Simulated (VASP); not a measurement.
# Ga2AsP: single point with HSE06

The system is Ga2AsP.

```xyz
4
Lattice="3.9313 0.0000 0.0000 0.0000 3.9313 0.0000 0.0000 0.0000 5.5532" Properties=species:S:1:pos:R:3 pbc="T T T"
P     0.0000    0.0000    0.0000
Ga    0.0000    1.9657    4.2122
Ga    1.9657    0.0000    1.3410
As    1.9657    1.9657    2.7766
```

```yaml
Program: VASP 6.6.1
Task: single point
Functional: HSE06
Potentials_or_basis: VASP PAW PBE potentials, release 64 (P, Ga_d, As)
Cutoff: 400 eV
k_mesh: 4 × 4 × 2
Occupations: gaussian, width 0.01 eV
Spin: no spin polarisation
Dipole_correction: no
Grid_for_exact_exchange_PRECFOCK: Normal
Further_INCAR_settings: ALGO = Normal; EDIFF = 1e-06; NBANDS = 26
Share_of_exact_exchange: 0.25
Screening_parameter: 0.2079 1/Å
```

- Pressure: 0.3 GPa
- Band gap on the k mesh: 1.92 eV (least direct gap 1.98 eV)

Forces in eV/Å, atoms in the order of the input:
```
P    0.000  0.000  0.000
Ga   0.000  0.000  0.002
Ga   0.000  0.000 -0.002
As   0.000  0.000  0.000
```

Stress tensor (GPa, compression positive):
```
 0.63  0.00  0.00
 0.00  0.63  0.00
 0.00  0.00 -0.33
```

Levels at points of the mesh, in eV from the valence-band top:
```
           k point  band 15  band 16  band 17  band 18  band 19  band 20  band 21  band 22
(0.00, 0.00, 0.00)    -2.97    -0.01     0.00     0.00     1.98     2.25     2.39     4.63
(0.50, 0.00, 0.00)    -3.64    -3.62    -1.64    -1.03     3.53     4.04     6.54     6.54
(0.50, 0.50, 0.00)    -3.06    -2.91    -2.91    -2.77     1.92     2.42     2.44     2.44
(0.00, 0.00, 0.50)    -2.13    -2.13    -1.56    -1.56     2.59     2.93     4.31     4.43
(0.50, 0.00, 0.50)    -1.58    -1.26    -1.19    -0.92     2.10     2.11     5.33     5.41
(0.50, 0.50, 0.50)    -3.86    -3.86    -3.69    -3.62     5.45     5.52     5.77     5.77
```

It took 19 min on 1 thread of Intel(R) Xeon(R) Platinum 8259CL CPU @ 2.50GHz (Skylake/Cascade Lake), with other jobs on the host, peak memory 0.3 GiB.

Caveat: the k points lie up to 0.57 Å⁻¹ apart; the PAW data sets were made with another functional, which shifts forces and pressure a little. A k mesh can miss the band edges.
